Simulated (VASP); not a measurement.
# Ta6Mo (I4/mmm) in VASP: single point with PBE

Aim: the single point of Ta6Mo with PBE.

Everything below comes from runs of VASP 6.6.1. Logs are shortened: lines on timing, memory, paths and dates and some standing lists are left out, and cuts for length are marked.

### Step 1. The cell of the first run

It takes space group I4/mmm (No. 139, tetragonal). Conventional cell: a = 7.083 Å, b = 7.083 Å, c = 7.074 Å, α = 90.00°, β = 90.00°, γ = 90.00°. Within 3.1 Å of Ta (site symmetry m2m) lie 1 Ta at 2.34 Å and 1 Mo at 2.37 Å. Ta (site symmetry 4mm) has 1 Ta at 2.34 Å and 1 Mo at 2.36 Å within 3.1 Å. Mo (site symmetry 4/mmm) has 6 Ta at 2.36 to 2.37 Å within 3.1 Å.

The cell was generated, and may not be a known phase.

### Step 2. Single point, PBE

INCAR

```
SYSTEM = Ta6Mo
ALGO     = Normal         ! electronic algorithm
EDIFF    = 1E-6           ! SCF threshold, eV
ENCUT    = 500            ! plane-wave cutoff, eV
GGA      = PE             ! functional
GGA_COMPAT= .FALSE.      
ISIF     = 2              ! what is computed and relaxed
ISMEAR   = 0              ! smearing method
LASPH    = .TRUE.         ! aspherical terms in the spheres
LCHARG   = .FALSE.        ! write CHGCAR
LREAL    = .FALSE.        ! projectors in reciprocal space
LWAVE    = .FALSE.        ! write WAVECAR
NBANDS   = 49             ! bands
NELM     = 120            ! most SCF steps
PREC     = Accurate       ! precision mode
SIGMA    = 0.2            ! smearing width, eV
```

KPOINTS

```
k-points
0
G
  4 4 4
  0 0 0
```

POSCAR

```
Ta6Mo
1.0
   -3.5416172016      3.5416172016      3.5372170423
    3.5416172016     -3.5416172016      3.5372170423
    3.5416172016      3.5416172016     -3.5372170423
Ta Mo
6 1
Direct
    0.0000000000      0.6655075681      0.6655075681
    0.0000000000      0.3344924319      0.3344924319
    0.6657117425      0.6657117425      0.0000000000
    0.3342882575      0.3342882575      0.0000000000
    0.6655075681      0.0000000000      0.6655075681
    0.3344924319      0.0000000000      0.3344924319
    0.0000000000      0.0000000000      0.0000000000
```

Potentials or basis: VASP PAW PBE potentials, release 64 (Ta_pv, Mo_sv).

The run is started by

```sh
$ cat potpaw_PBE.64/Ta_pv/POTCAR potpaw_PBE.64/Mo_sv/POTCAR > POTCAR
$ mpirun -np 1 vasp_std > vasp.out
```

OUTCAR:

```text
SYSTEM = Ta6Mo
   EDIFF = 1E-6
   ENCUT = 500
   GGA = PE
   ISIF = 2
   ISMEAR = 0
   LASPH = .TRUE.
   LREAL = .FALSE.
   NELM = 120
   PREC = Accurate

 ion  position               nearest neighbor table
   1  0.000  0.666  0.666-   2 2.34   7 2.37   4 3.35   3 3.35   5 3.35   6 3.35
   2  0.000  0.334  0.334-   1 2.34   7 2.37   3 3.35   4 3.35   5 3.35   6 3.35
   3  0.666  0.666  0.000-   4 2.34   7 2.36   6 3.35   2 3.35   5 3.35   1 3.35
   4  0.334  0.334  0.000-   3 2.34   7 2.36   1 3.35   5 3.35   6 3.35   2 3.35
   5  0.666  0.000  0.666-   6 2.34   7 2.37   4 3.35   3 3.35   1 3.35   2 3.35
   6  0.334  0.000  0.334-   5 2.34   7 2.37   3 3.35   4 3.35   1 3.35   2 3.35
   7  0.000  0.000  0.000-   3 2.36   4 2.36   1 2.37   2 2.37   5 2.37   6 2.37

  LATTYP: Found a body centered tetragonal cell.
 ALAT       =     7.0832344032
 C/A-ratio  =     0.9987575847

  Lattice vectors:

 A1 = (  -3.5416172016,   3.5416172016,   3.5372170423)
 A2 = (   3.5416172016,  -3.5416172016,   3.5372170423)
 A3 = (   3.5416172016,   3.5416172016,  -3.5372170423)

Analysis of symmetry for initial positions (statically):
=====================================================================
 Subroutine PRICEL returns:
 Original cell was already a primitive cell.

 Routine SETGRP: Setting up the symmetry group for a
 body centered tetragonal supercell.

 Subroutine GETGRP returns: Found 16 space group operations
 (whereof 16 operations were pure point group operations)
 out of a pool of 16 trial point group operations.

The static configuration has the point symmetry D_4h.

Analysis of symmetry for dynamics (positions and initial velocities):
=====================================================================
 Subroutine PRICEL returns:
 Original cell was already a primitive cell.

 Routine SETGRP: Setting up the symmetry group for a
 body centered tetragonal supercell.

 Subroutine GETGRP returns: Found 16 space group operations
 (whereof 16 operations were pure point group operations)
 out of a pool of 16 trial point group operations.

The dynamic configuration has the point symmetry D_4h.

 Subroutine INISYM returns: Found 16 space group operations
 (whereof 16 operations are pure point group operations),
 and found     1 'primitive' translations

----------------------------------------------------------------------------------------

                                     Primitive cell

  volume of cell :     177.4700

  direct lattice vectors                    reciprocal lattice vectors
    -3.541617202  3.541617202  3.537217042     0.000000000  0.141178442  0.141354063
     3.541617202 -3.541617202  3.537217042     0.141178442  0.000000000  0.141354063
     3.541617202  3.541617202 -3.537217042     0.141178442  0.141178442  0.000000000

  length of vectors
     6.131721554  6.131721554  6.131721554     0.199780689  0.199780689  0.199656468

  position of ions in fractional coordinates (direct lattice)
     0.000000000  0.665507568  0.665507568
     0.000000000  0.334492432  0.334492432
     0.665711743  0.665711743  0.000000000
     0.334288257  0.334288257  0.000000000
     0.665507568  0.000000000  0.665507568
     0.334492432  0.000000000  0.334492432
     0.000000000  0.000000000  0.000000000

  ion indices of the primitive-cell ions
   primitive index   ion index
                 1           1
                 2           2
                 3           3
                 4           4
                 5           5
                 6           6
                 7           7

----------------------------------------------------------------------------------------

 KPOINTS: k-points

Automatic generation of k-mesh.
 Grid dimensions read from file:
 generate k-points for:    4    4    4

 Generating k-lattice:

  Cartesian coordinates                     Fractional coordinates (reciprocal lattice)
     0.000000000  0.035294611  0.035338516     0.250000000  0.000000000  0.000000000
     0.035294611  0.000000000  0.035338516     0.000000000  0.250000000  0.000000000
     0.035294611  0.035294611  0.000000000     0.000000000  0.000000000  0.250000000

  Length of vectors
     0.049945172  0.049945172  0.049914117

  Shift w.r.t. Gamma in fractional coordinates (k-lattice)
     0.000000000  0.000000000  0.000000000

 Subroutine IBZKPT returns following result:
 ===========================================

 Found     13 irreducible k-points:

 Following reciprocal coordinates:
            Coordinates               Weight
  0.000000  0.000000  0.000000      1.000000
  0.250000  0.000000 -0.000000      8.000000
  0.500000  0.000000 -0.000000      4.000000
  0.250000  0.250000 -0.000000      8.000000
  0.500000  0.250000 -0.000000     16.000000
 -0.250000  0.250000  0.000000      4.000000
  0.500000  0.500000 -0.000000      2.000000
  0.250000  0.250000  0.250000      2.000000
 -0.250000  0.250000  0.250000      4.000000
  0.500000  0.500000  0.250000      4.000000
 -0.250000  0.500000  0.250000      8.000000
 -0.250000 -0.250000  0.250000      2.000000
  0.500000  0.500000  0.500000      1.000000
   k-points           NKPTS =     13   k-points in BZ     NKDIM =     13   number of bands    NBANDS=     49
   number of dos      NEDOS =    301   number of ions     NIONS =      7
   total plane-waves  NPLWV = 110592
   dimension x,y,z NGX =    48 NGY =   48 NGZ =   48
   dimension x,y,z NGXF=    96 NGYF=   96 NGZF=   96
   ions per type =               6   1
   NGX,Y,Z   is equivalent  to a cutoff of  13.01, 13.01, 13.01 a.u.
   NGXF,Y,Z  is equivalent  to a cutoff of  26.03, 26.03, 26.03 a.u.
 SYSTEM =  Ta6Mo
   PREC   = accura    normal or accurate (medium, high low for compatibility)
   ISTART =      0    job   : 0-new  1-cont  2-samecut
   ICHARG =      2    charge: 1-file 2-atom 10-const
   ISPIN  =      1    spin polarized calculation?
   LNONCOLLINEAR =      F non collinear calculations
   LSORBIT =      F    spin-orbit coupling
   LASPH  =      T    aspherical Exc in radial PAW
   ENCUT  =  500.0 eV  36.75 Ry    6.06 a.u.  11.18 11.18 11.18*2*pi/ulx,y,z
   NELM   =    120;   NELMIN=  2; NELMDL= -5     # of ELM steps
   EDIFF  = 0.1E-05   stopping-criterion for ELM
   LREAL  =      F    real-space projection
   EDIFFG = 0.1E-04   stopping-criterion for IOM
   NSW    =      0    number of steps for IOM
   IBRION =     -1    ionic relax: 0-MD 1-quasi-New 2-CG
   NFREE  =      0    steps in history (QN), initial steepest desc. (CG)
   ISIF   =      2    stress and relaxation
   ISYM   =      2    0-nonsym 1-usesym 2-fastsym
   POTIM  = 0.5000    time-step for ionic-motion
   TEBEG  =    0.0;   TEEND  =   0.0 temperature during run
   PSTRESS=    0.0 pullay stress
   NELECT =      80.0000    total number of electrons
   NUPDOWN=      -1.0000    fix difference up-down
   EMIN   =  10.00;   EMAX   =-10.00  energy-range for DOS
   EFERMI =   0.00;   METHOD = LEGACY
   ISMEAR =     0;   SIGMA  =   0.20  broadening in eV -4-tet -1-fermi 0-gaus
   EFERMI_NEDOS =   21; number of points for ismear=-14 and -15
   IALGO  =     38    algorithm
   IMIX   =      4    mixing-type and parameters
     AMIX     =   0.40;   BMIX     =  1.00
     AMIX_MAG =   1.60;   BMIX_MAG =  1.00
  volume/ion in A,a.u.               =      25.35       171.09
  Fermi-wavevector in a.u.,A,eV,Ry     =   1.255249  2.372076 21.438017  1.575650
  Thomas-Fermi vector in A             =   2.389015
   LORBIT       =      0    0 simple, 1 ext, 2 COOP (PROOUT), +10 PAW based schemes
   GGA     = PE    functional components
   LHFCALC =     F    Hartree Fock is set to
   AEXX    =    0.0000 exact exchange contribution
   IVDW    =     0    specifies the selected vdW correction
   LEPSILON=     F    determine dielectric tensor
   LRPA    =     F    only Hartree local field effects (RPA)
 non-spin polarized calculation
 Gauss-broadening in eV      SIGMA  =   0.20
  energy-cutoff  :      500.00
  volume of cell :      177.47
 maximum number of plane-waves:      4537
 NGX is ok and might be reduce to    48

 number of electron      79.9999994 magnetization

 Free energy of the ion-electron system (eV)
  ---------------------------------------------------
  ext. energy  EPLUGINS =         0.00000000
  ---------------------------------------------------
  free energy    TOTEN  =       -66.08772070 eV

  energy without entropy =      -65.90968682  energy(sigma->0) =      -65.99870376

 E-fermi :   3.6857     XC(G=0): -10.6143

 val. band max:        3.6762278382   @ k =   0.5000   0.2500  -0.0000
 cond. band min:       3.8545865925   @ k =   0.5000   0.0000  -0.0000
 fundamental gap:      0.1783587543
 Fermi energy:         3.6857396139

 k-point     1 :       0.0000    0.0000    0.0000
  band No.  band energies     occupation
      1     -56.7495      2.00000
      2     -32.1554      2.00000
      3     -32.1042      2.00000
      4     -32.1037      2.00000
      5     -31.9867      2.00000
      6     -31.9698      2.00000
[... 41 lines left out ...]
     48       5.8210      0.00000
     49       5.8267      0.00000

 k-point     2 :       0.2500    0.0000   -0.0000
  band No.  band energies     occupation
      1     -56.7494      2.00000
      2     -32.6189      2.00000
      3     -32.6045      2.00000
      4     -32.1217      2.00000
      5     -31.9652      2.00000
      6     -31.3114      2.00000
[... 41 lines left out ...]
     48       5.6269      0.00000
     49       5.7965      0.00000

 k-point     3 :       0.5000    0.0000   -0.0000
  band No.  band energies     occupation
      1     -56.7493      2.00000
      2     -32.8166      2.00000
      3     -32.8023      2.00000
      4     -32.1218      2.00000
      5     -31.9605      2.00000
      6     -31.1981      2.00000
[... 509 lines left out ...]
     48       5.4162      0.00000
     49       5.9989      0.00000

 k-point    13 :       0.5000    0.5000    0.5000
  band No.  band energies     occupation
      1     -56.7495      2.00000
      2     -32.1462      2.00000
      3     -32.1089      2.00000
      4     -32.1083      2.00000
      5     -31.9888      2.00000
      6     -31.9720      2.00000
[... 41 lines left out ...]
     48       5.8588      0.00000
     49       6.0845      0.00000

------------------------ aborting loop because EDIFF is reached ----------------------------------------

  FORCE on cell =-STRESS in cart. coord.  units (eV):
  Direction    XX          YY          ZZ          XY          YZ          ZX
  --------------------------------------------------------------------------------------
  -------------------------------------------------------------------------------------
  Total        0.0560538      0.0560538      0.3258930      0.0000000     -0.0000000      0.0000000
  in kB        0.5060466      0.5060466      2.9421219      0.0000000     -0.0000000      0.0000000
  external PRESSURE =       1.3180717 kB  Pullay stress =       0.0000000 kB

 VOLUME and BASIS-vectors are now :
 -----------------------------------------------------------------------------
  energy-cutoff  :      500.00
  volume of cell :      177.47
      direct lattice vectors                 reciprocal lattice vectors
    -3.541617202  3.541617202  3.537217042     0.000000000  0.141178442  0.141354063
     3.541617202 -3.541617202  3.537217042     0.141178442  0.000000000  0.141354063
     3.541617202  3.541617202 -3.537217042     0.141178442  0.141178442  0.000000000

 POSITION                                       TOTAL-FORCE (eV/Angst)
 -----------------------------------------------------------------------------------
      4.71395      0.00000      0.00000         0.012918     -0.000000     -0.000000
      2.36929      0.00000      0.00000        -0.012918      0.000000      0.000000
      0.00000      0.00000      4.70953         0.000000      0.000000     -0.032566
      0.00000      0.00000      2.36490        -0.000000     -0.000000      0.032566
      0.00000      4.71395      0.00000        -0.000000      0.012918     -0.000000
      0.00000      2.36929      0.00000         0.000000     -0.012918      0.000000
      0.00000      0.00000      0.00000        -0.000000      0.000000      0.000000
 -----------------------------------------------------------------------------------
    total drift:                               -0.000000     -0.000000      0.000000

  FREE ENERGIE OF THE ION-ELECTRON SYSTEM (eV)
  ---------------------------------------------------
  free  energy   TOTEN  =       -66.0877207020 eV

  energy  without entropy=      -65.9096868203  energy(sigma->0) =      -65.99870376
```

Wall time 2.2 min (1 thread of Intel Xeon 8481C, shared host); peak memory 0.37 GiB.

What came out:

```yaml
Free_energy: -66.0877 eV
Pressure: 0.1 GPa
Largest_force: 0.033 eV/Å
Band_gap_on_the_k_mesh: zero (bands 40 and 41 overlap by 0.07 eV)
```

Forces in eV/Å, atoms in the order of the input:
```
Ta   0.013  0.000  0.000
Ta  -0.013  0.000  0.000
Ta   0.000  0.000 -0.033
Ta   0.000  0.000  0.033
Ta   0.000  0.013  0.000
Ta   0.000 -0.013  0.000
Mo   0.000  0.000  0.000
```

Caveat: spin-orbit coupling is left out, which moves the levels of the heavy elements.

The gap in the log of VASP goes by the Fermi energy; the results here count the filled bands.